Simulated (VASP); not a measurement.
# PaCoSi: single point with PBEsol

The system is PaCoSi.

```
Pa Co Si
1.0
     3.94992    0.00000    0.00000
    -1.97496    3.42073    0.00000
     0.00000    0.00000    4.25389
Pa Co Si
1 1 1
Cartesian
  0.0000 0.0000 0.0000
  1.9750 1.1402 2.1269
  0.0000 2.2805 2.1269
```

* Program: VASP 6.6.1
* Task: single point
* Functional: PBEsol
* Potentials or basis: VASP PAW PBE potentials, release 64 (Pa, Co, Si)
* Cutoff: 520 eV
* k mesh: 6 × 6 × 4
* Occupations: gaussian, width 0.05 eV
* Spin: collinear spin, ferromagnetic start
* Starting moments: [2.0, 1.5, 0.0] μB
* Dipole correction: no
* Further INCAR settings: ALGO = Normal; EDIFF = 1e-06; NBANDS = 24

* Pressure: -14.0 GPa
* Band gap on the k mesh: zero (filled and empty bands overlap)
* Net moment: 0.00 μB per cell
* Valence electrons inside the program's atomic spheres: Pa 10.41; Co 8.39; Si 1.68

Stress tensor (GPa, compression positive):
```
-10.34   0.00   0.00
  0.00 -10.34   0.00
  0.00   0.00 -21.31
```

Levels at points of the mesh, in eV from the Fermi level:
Spin up:
| k point | band 11 | band 12 | band 13 | band 14 | band 15 | band 16 |
| --- | --- | --- | --- | --- | --- | --- |
| (0.00, 0.00, 0.00) | -0.77 | -0.46 | 0.23 | 0.23 | 0.95 | 0.95 |
| (0.50, 0.00, 0.00) | -1.48 | -0.49 | -0.18 | 0.27 | 0.35 | 0.67 |
| (0.00, 0.00, 0.50) | -1.20 | 0.03 | 0.23 | 0.23 | 0.81 | 1.00 |
| (0.50, 0.00, 0.50) | -1.19 | -1.03 | -0.62 | 0.34 | 0.65 | 0.73 |
Spin down:
```
           k point  band 9  band 10  band 11  band 12  band 13  band 14  band 15  band 16  band 17  band 18
(0.00, 0.00, 0.00)   -1.51    -1.51    -0.77    -0.46     0.23     0.23     0.95     0.95     1.03     1.08
(0.50, 0.00, 0.00)   -1.85    -1.71    -1.48    -0.49    -0.18     0.27     0.35     0.67     0.89     0.99
(0.00, 0.00, 0.50)   -1.69    -1.69    -1.20     0.03     0.23     0.23     0.81     1.00     1.00     1.28
(0.50, 0.00, 0.50)   -1.58    -1.32    -1.19    -1.03    -0.62     0.34     0.65     0.73     0.77     0.99
```

Run time: 99 s on 1 thread of Intel(R) Xeon(R) 6975P-C (Granite Rapids) (shared host), peak memory 0.23 GiB.

Caveat: the k points lie up to 0.37 Å⁻¹ apart; the moments typed at the start vanished in this run; the PAW data sets were made with another functional, which shifts forces and pressure a little; spin-orbit coupling is left out, which moves the levels of the heavy elements.
